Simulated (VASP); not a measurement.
# TiO (P-6m2) in VASP: further runs

Runs on TiO. Level: PBEsol. Tasks: single point.

Everything below comes from runs of VASP 6.6.1. Logs are shortened: lines on timing, memory, paths and dates and some standing lists are left out, and cuts for length are marked.

### Step 1. The cell of the first run

It takes space group P-6m2 (No. 187, hexagonal). The conventional cell has a = 2.928 Å, b = 2.928 Å, c = 3.017 Å, α = 90.00°, β = 90.00°, γ = 120.00°. Within 3.0 Å of Ti (site symmetry -6m2) lie 6 O at 2.27 Å and 6 Ti at 2.93 Å. O (site symmetry -6m2) has 6 Ti at 2.27 Å and 6 O at 2.93 Å within 3.0 Å.

### Step 2. Single point, PBEsol

The input, INCAR:

```
SYSTEM = TiO
PREC     = Accurate       ! precision mode
ENCUT    = 520            ! plane-wave cutoff, eV
EDIFF    = 1E-6           ! SCF threshold, eV
ISMEAR   = 0              ! smearing method
SIGMA    = 0.15           ! smearing width, eV
LREAL    = .FALSE.        ! projectors in reciprocal space
LASPH    = .TRUE.         ! aspherical terms in the spheres
NELM     = 60             ! most SCF steps
ALGO     = Normal         ! electronic algorithm
ISIF     = 2              ! what is computed and relaxed
LWAVE    = .FALSE.        ! write WAVECAR
LCHARG   = .FALSE.        ! write CHGCAR
GGA      = PS             ! functional
NBANDS   = 16             ! bands
```

The input, KPOINTS:

```
regular mesh
0
G
  18 18 16
  0 0 0
```

The input, POSCAR:

```
TiO
1.0
    2.9280000000      0.0000000000      0.0000000000
   -1.4640000000      2.5357223823      0.0000000000
    0.0000000000      0.0000000000      3.0173000000
Ti O
1 1
Direct
    0.6666666667      0.3333333333      0.0000000000
    0.0000000000      0.0000000000      0.5000000000
```

Potentials or basis: VASP PAW PBE potentials, release 64 (Ti_sv, O).

The run is started by

```console
> cat potpaw_PBE.64/Ti_sv/POTCAR potpaw_PBE.64/O/POTCAR > POTCAR
> mpirun -np 1 vasp_std > vasp.out
```

OUTCAR:

```text
SYSTEM = TiO
   PREC = Accurate
   ENCUT = 520
   EDIFF = 1E-6
   ISMEAR = 0
   LREAL = .FALSE.
   LASPH = .TRUE.
   NELM = 60
   ISIF = 2
   GGA = PS

 ion  position               nearest neighbor table
   1  0.667  0.333  0.000-   2 2.27   2 2.27   2 2.27   2 2.27   2 2.27   2 2.27
   2  0.000  0.000  0.500-   1 2.27   1 2.27   1 2.27   1 2.27   1 2.27   1 2.27

  LATTYP: Found a hexagonal cell.
 ALAT       =     2.9280000000
 C/A-ratio  =     1.0304986339

  Lattice vectors:

 A1 = (   2.9280000000,   0.0000000000,   0.0000000000)
 A2 = (  -1.4640000000,   2.5357223823,   0.0000000000)
 A3 = (   0.0000000000,   0.0000000000,   3.0173000000)

Analysis of symmetry for initial positions (statically):
=====================================================================
 Subroutine PRICEL returns:
 Original cell was already a primitive cell.

 Routine SETGRP: Setting up the symmetry group for a
 hexagonal supercell.

 Subroutine GETGRP returns: Found 12 space group operations
 (whereof 12 operations were pure point group operations)
 out of a pool of 24 trial point group operations.

The static configuration has the point symmetry D_3h.

Analysis of symmetry for dynamics (positions and initial velocities):
=====================================================================
 Subroutine PRICEL returns:
 Original cell was already a primitive cell.

 Routine SETGRP: Setting up the symmetry group for a
 hexagonal supercell.

 Subroutine GETGRP returns: Found 12 space group operations
 (whereof 12 operations were pure point group operations)
 out of a pool of 24 trial point group operations.

The dynamic configuration has the point symmetry D_3h.

 Subroutine INISYM returns: Found 12 space group operations
 (whereof 12 operations are pure point group operations),
 and found     1 'primitive' translations

----------------------------------------------------------------------------------------

                                     Primitive cell

  volume of cell :      22.4022

  direct lattice vectors                    reciprocal lattice vectors
     2.928000000  0.000000000  0.000000000     0.341530055  0.197182469  0.000000000
    -1.464000000  2.535722382  0.000000000     0.000000000  0.394364938  0.000000000
     0.000000000  0.000000000  3.017300000     0.000000000  0.000000000  0.331422132

  length of vectors
     2.928000000  2.928000000  3.017300000     0.394364938  0.394364938  0.331422132
[... 80 lines left out ...]
   NELM   =     60;   NELMIN=  2; NELMDL= -5     # of ELM steps
   EDIFF  = 0.1E-05   stopping-criterion for ELM
   LREAL  =      F    real-space projection
   EDIFFG = 0.1E-04   stopping-criterion for IOM
   NSW    =      0    number of steps for IOM
   IBRION =     -1    ionic relax: 0-MD 1-quasi-New 2-CG
   NFREE  =      0    steps in history (QN), initial steepest desc. (CG)
   ISIF   =      2    stress and relaxation
   ISYM   =      2    0-nonsym 1-usesym 2-fastsym
   POTIM  = 0.5000    time-step for ionic-motion
   TEBEG  =    0.0;   TEEND  =   0.0 temperature during run
   PSTRESS=    0.0 pullay stress
   NELECT =      18.0000    total number of electrons
   NUPDOWN=      -1.0000    fix difference up-down
   EMIN   =  10.00;   EMAX   =-10.00  energy-range for DOS
   EFERMI =   0.00;   METHOD = LEGACY
   ISMEAR =     0;   SIGMA  =   0.15  broadening in eV -4-tet -1-fermi 0-gaus
   EFERMI_NEDOS =   21; number of points for ismear=-14 and -15
   IALGO  =     38    algorithm
   IMIX   =      4    mixing-type and parameters
     AMIX     =   0.40;   BMIX     =  1.00
     AMIX_MAG =   1.60;   BMIX_MAG =  1.00
  volume/ion in A,a.u.               =      11.20        75.59
  Fermi-wavevector in a.u.,A,eV,Ry     =   1.521955  2.876079 31.515829  2.316348
  Thomas-Fermi vector in A             =   2.630600
   LORBIT       =      0    0 simple, 1 ext, 2 COOP (PROOUT), +10 PAW based schemes
   GGA     = PS    functional components
   LHFCALC =     F    Hartree Fock is set to
   AEXX    =    0.0000 exact exchange contribution
   IVDW    =     0    specifies the selected vdW correction
   LEPSILON=     F    determine dielectric tensor
   LRPA    =     F    only Hartree local field effects (RPA)
 non-spin polarized calculation
 Gauss-broadening in eV      SIGMA  =   0.15
  energy-cutoff  :      520.00
  volume of cell :       22.40
 maximum number of plane-waves:       629
 NGX is ok and might be reduce to    24
   NGX = 11   NGY = 11   NGZ = 11

 number of electron      17.9999991 magnetization

 Free energy of the ion-electron system (eV)
  ---------------------------------------------------
  ext. energy  EPLUGINS =         0.00000000
  ---------------------------------------------------
  free energy    TOTEN  =       -18.36879114 eV

  energy without entropy =      -18.36813811  energy(sigma->0) =      -18.36846463

 E-fermi :   9.2276     XC(G=0): -12.2849

 val. band max:        9.1025339476   @ k =   0.3333   0.3333   0.0000
 cond. band min:       9.2559560442   @ k =   0.0000   0.0000   0.3750
 fundamental gap:      0.1534220966
 Fermi energy:         9.2275890475

 k-point     1 :       0.0000    0.0000    0.0000
  band No.  band energies     occupation
      1     -48.4347      2.00000
      2     -24.8001      2.00000
      3     -24.4482      2.00000
      4     -24.4482      2.00000
      5     -11.4556      2.00000
      6       4.2551      2.00000
[... 433 lines left out ...]
      3     -24.7241      2.00000
      4     -24.6029      2.00000
      5     -10.4664      2.00000
      6       1.5278      2.00000
[... 8 lines left out ...]
     15      19.3140      0.00000
     16      22.6887      0.00000

 [... further k-points ...]

------------------------ aborting loop because EDIFF is reached ----------------------------------------

  FORCE on cell =-STRESS in cart. coord.  units (eV):
  Direction    XX          YY          ZZ          XY          YZ          ZX
  --------------------------------------------------------------------------------------
  -------------------------------------------------------------------------------------
  Total       -3.6887013     -3.6887013     -5.4005072      0.0000000     -0.0000000      0.0000000
  in kB     -263.8109391   -263.8109391   -386.2369919      0.0000000     -0.0000000      0.0000000
  external PRESSURE =    -304.6196234 kB  Pullay stress =       0.0000000 kB

 VOLUME and BASIS-vectors are now :
 -----------------------------------------------------------------------------
  energy-cutoff  :      520.00
  volume of cell :       22.40
      direct lattice vectors                 reciprocal lattice vectors
     2.928000000  0.000000000  0.000000000     0.341530055  0.197182469  0.000000000
    -1.464000000  2.535722382  0.000000000     0.000000000  0.394364938  0.000000000
     0.000000000  0.000000000  3.017300000     0.000000000  0.000000000  0.331422132

 POSITION                                       TOTAL-FORCE (eV/Angst)
 -----------------------------------------------------------------------------------
      1.46400      0.84524      0.00000         0.000000     -0.000000      0.000000
      0.00000      0.00000      1.50865        -0.000000      0.000000      0.000000
 -----------------------------------------------------------------------------------
    total drift:                               -0.000000      0.000000      0.000000

  FREE ENERGIE OF THE ION-ELECTRON SYSTEM (eV)
  ---------------------------------------------------
  free  energy   TOTEN  =       -18.3687911435 eV

  energy  without entropy=      -18.3681381101  energy(sigma->0) =      -18.36846463
```

stdout:

```text
POSCAR found type information on POSCAR TiO
 POSCAR found :  2 types and       2 ions
 scaLAPACK will be used
 -----------------------------------------------------------------------------
|                                                                             |
|                                                                             |
|     You enforced a specific xc type in the INCAR file but a different       |
|     I HOPE YOU KNOW WHAT YOU ARE DOING!                                     |
|                                                                             |
 -----------------------------------------------------------------------------

 LDA part: xc-table for (Slater+PW92), standard interpolation
 POSCAR, INCAR and KPOINTS ok, starting setup
 FFT: planning ... GRIDC
 FFT: planning ... GRID_SOFT
 FFT: planning ... GRID
 WAVECAR not read
 entering main loop
```

Wall time 47 s (1 thread of Intel Xeon 6975P-C (Granite Rapids), shared host); peak memory 0.23 GiB.

Results:

```
Free energy            : -18.3688 eV
Pressure               : -30.5 GPa
Band gap on the k mesh : zero (band 9 reaches 9.29 eV, above the bottom of band 10 at 9.28 eV)
```

Stress tensor (GPa, compression positive):
```
-26.38   0.00   0.00
  0.00 -26.38   0.00
  0.00   0.00 -38.62
```

Levels at points of the mesh, in eV from the Fermi level:
```
           k point  band 6  band 7  band 8  band 9  band 10  band 11  band 12  band 13
(0.00, 0.00, 0.00)   -4.97   -4.74   -4.74   -2.58     0.87     1.28     1.28     1.71
(0.50, 0.00, 0.00)   -7.90   -5.75   -4.65   -2.01     1.31     1.67     2.22     2.51
(0.00, 0.00, 0.50)   -8.33   -4.45   -4.45    0.05     0.05     0.39     1.68     1.68
(0.50, 0.00, 0.50)   -7.05   -6.98   -5.57   -0.80     1.27     2.37     2.48     2.87
```

Caveat: the PAW data sets were made with another functional, which shifts forces and pressure a little; semilocal functionals often make such compounds metallic where correlation or magnetic order opens a gap, which also shifts bond lengths.

### Step 3. Single point, PBEsol

This run uses another cell than the first one, of 11.25 Å³/atom, 1.004 times its volume.

The input, INCAR:

```
  PREC = Accurate
  ENCUT = 520
  EDIFF = 1E-6
  ISMEAR = 0
  SIGMA = 0.15
  LREAL = False
  LASPH = True
  NELM = 100
  ALGO = Normal
  ISIF = 2
  LWAVE = False
  LCHARG = False
  GGA = PS
  NBANDS = 16
```

The input, KPOINTS:

```
regular mesh
0
Gamma
  18 18 16
```

The input, POSCAR:

```
TiO
1.0
    2.8816000000      0.0000000000      0.0000000000
   -1.4408000000      2.4955388035      0.0000000000
    0.0000000000      0.0000000000      3.1290000000
Ti O
1 1
Direct
    0.6666666667      0.3333333333      0.0000000000
    0.0000000000      0.0000000000      0.5000000000
```

Potentials or basis: VASP PAW PBE potentials, release 64 (Ti_sv, O).

The run is started by

```console
> cat potpaw_PBE.64/Ti_sv/POTCAR potpaw_PBE.64/O/POTCAR > POTCAR
> mpirun -np 1 vasp_std > vasp.out
```

Wall time 63 s (1 thread of Intel Xeon Platinum 8259CL at 2.50GHz (Skylake/Cascade Lake), shared host); peak memory 0.23 GiB.

It converged, with:

* Free energy: -18.2497 eV
* Pressure: -31.0 GPa

Stress tensor (GPa, compression positive):
```
-21.33   0.00   0.00
  0.00 -21.33   0.00
  0.00   0.00 -50.21
```

Levels at points of the mesh, in eV from the Fermi level:
```tsv
k point	band 5	band 6	band 7	band 8	band 9	band 10	band 11	band 12	band 13	band 14
(0.00, 0.00, 0.00)	-20.39	-4.97	-4.19	-4.19	-2.66	1.22	1.22	1.30	1.80	1.80
(0.50, 0.00, 0.00)	-19.33	-7.61	-5.74	-4.19	-1.97	1.35	1.96	2.20	2.72	5.16
(0.00, 0.00, 0.50)	-19.66	-8.11	-3.93	-3.93	0.04	0.12	0.12	1.91	1.91	6.18
(0.50, 0.00, 0.50)	-19.37	-6.77	-6.71	-5.08	-0.91	1.29	2.30	2.69	2.93	6.94
```

Caveat: the PAW data sets were made with another functional, which shifts forces and pressure a little; semilocal functionals often make such compounds metallic where correlation or magnetic order opens a gap, which also shifts bond lengths.

### Step 4. Single point, PBEsol

This run uses another cell than the first one, of 11.62 Å³/atom, 1.037 times its volume.

The input, INCAR:

```
ALGO = Normal
EDIFF = 1E-7
ENCUT = 520
GGA = PS
ISIF = 2
ISMEAR = 0
LASPH = T
LCHARG = F
LREAL = F
LWAVE = F
NBANDS = 16
NELM = 80
PREC = Accurate
SIGMA = 0.15
```

The input, KPOINTS:

```
k-points
0
Gamma
  18 18 16
```

The input, POSCAR:

```
TiO
1.0
    2.9280000000      0.0000000000      0.0000000000
   -1.4640000000      2.5357223823      0.0000000000
    0.0000000000      0.0000000000      3.1290000000
Ti O
1 1
Direct
    0.6666666667      0.3333333333      0.0000000000
    0.0000000000      0.0000000000      0.5000000000
```

The run is started by

```console
> cat potpaw_PBE.64/Ti_sv/POTCAR potpaw_PBE.64/O/POTCAR > POTCAR
> mpirun -np 1 vasp_std > vasp.out
```

It took 72 s on 1 thread of Intel Xeon Platinum 8259CL at 2.50GHz (Skylake/Cascade Lake), shared host; peak memory 0.24 GiB.

Results (log left out):

```
Free energy            : -18.1416 eV
Pressure               : -34.0 GPa
Band gap on the k mesh : zero (filled and empty bands touch)
```

Stress tensor (GPa, compression positive):
```
-26.39   0.00   0.00
  0.00 -26.39   0.00
  0.00   0.00 -49.26
```

Levels at points of the mesh, in eV from the Fermi level:
| k point | band 5 | band 6 | band 7 | band 8 | band 9 | band 10 | band 11 | band 12 | band 13 | band 14 |
| --- | --- | --- | --- | --- | --- | --- | --- | --- | --- | --- |
| (0.00, 0.00, 0.00) | -20.25 | -4.85 | -4.23 | -4.23 | -2.56 | 0.99 | 1.18 | 1.18 | 1.69 | 1.69 |
| (0.50, 0.00, 0.00) | -19.29 | -7.47 | -5.57 | -4.22 | -1.89 | 1.27 | 1.77 | 2.11 | 2.53 | 4.94 |
| (0.00, 0.00, 0.50) | -19.57 | -7.98 | -3.97 | -3.97 | 0.09 | 0.09 | 0.13 | 1.76 | 1.76 | 5.83 |
| (0.50, 0.00, 0.50) | -19.30 | -6.63 | -6.63 | -5.06 | -0.86 | 1.20 | 2.21 | 2.50 | 2.77 | 6.72 |

Caveat: the PAW data sets were made with another functional, which shifts forces and pressure a little; semilocal functionals often make such compounds metallic where correlation or magnetic order opens a gap, which also shifts bond lengths.

### Step 5. Single point, PBEsol

This run uses another cell than the first one, of 9.41 Å³/atom, 0.840 times its volume.

The input, INCAR:

```
SYSTEM = TiO
  ALGO = Normal
  EDIFF = 1E-6
  ENCUT = 520
  GGA = PS
  ISIF = 2
  ISMEAR = 0
  LASPH = .TRUE.
  LCHARG = .TRUE.
  LELF = .TRUE.
  LREAL = .FALSE.
  LVHAR = .TRUE.
  LWAVE = .FALSE.
  NBANDS = 16
  NELM = 80
  PREC = Accurate
  SIGMA = 0.15
```

The input, KPOINTS:

```
k-points
0
G
  18 18 16
  0 0 0
```

The input, POSCAR:

```
TiO
1.0
    2.7885979981      0.0000000000      0.0000000000
   -1.3942989991      2.4149967073      0.0000000000
    0.0000000000      0.0000000000      2.7937580351
Ti O
1 1
Direct
    0.6666666667      0.3333333333      0.0000000000
    0.0000000000      0.0000000000      0.5000000000
```

The run is started by

```console
> cat potpaw_PBE.64/Ti_sv/POTCAR potpaw_PBE.64/O/POTCAR > POTCAR
> mpirun -np 1 vasp_std > vasp.out
```

It took 4.1 min on 1 thread of AMD EPYC 7R13, shared host; peak memory 0.19 GiB.

It converged, with:

* Free energy: -18.7729 eV
* Pressure: 0.8 GPa
* Band gap on the k mesh: zero (band 9 reaches 11.71 eV, above the bottom of band 10 at 11.63 eV)

Stress tensor (GPa, compression positive):
```
0.70 0.00 0.00
0.00 0.70 0.00
0.00 0.00 0.95
```

Levels at points of the mesh, in eV from the Fermi level:
| k point | band 5 | band 6 | band 7 | band 8 | band 9 | band 10 | band 11 | band 12 | band 13 | band 14 |
| --- | --- | --- | --- | --- | --- | --- | --- | --- | --- | --- |
| (0.00, 0.00, 0.00) | -22.01 | -5.76 | -5.76 | -5.49 | -3.04 | 1.76 | 1.76 | 1.77 | 2.20 | 2.20 |
| (0.50, 0.00, 0.00) | -20.62 | -9.18 | -6.63 | -5.48 | -2.55 | 1.69 | 2.08 | 2.89 | 3.09 | 6.53 |
| (0.00, 0.00, 0.50) | -20.63 | -9.50 | -5.39 | -5.39 | 0.03 | 0.03 | 0.89 | 1.97 | 1.97 | 7.02 |
| (0.50, 0.00, 0.50) | -20.78 | -8.17 | -8.06 | -6.77 | -0.73 | 1.88 | 3.07 | 3.18 | 3.71 | 8.64 |

Caveat: the PAW data sets were made with another functional, which shifts forces and pressure a little; semilocal functionals often make such compounds metallic where correlation or magnetic order opens a gap, which also shifts bond lengths.

[end of part 1 of 2]
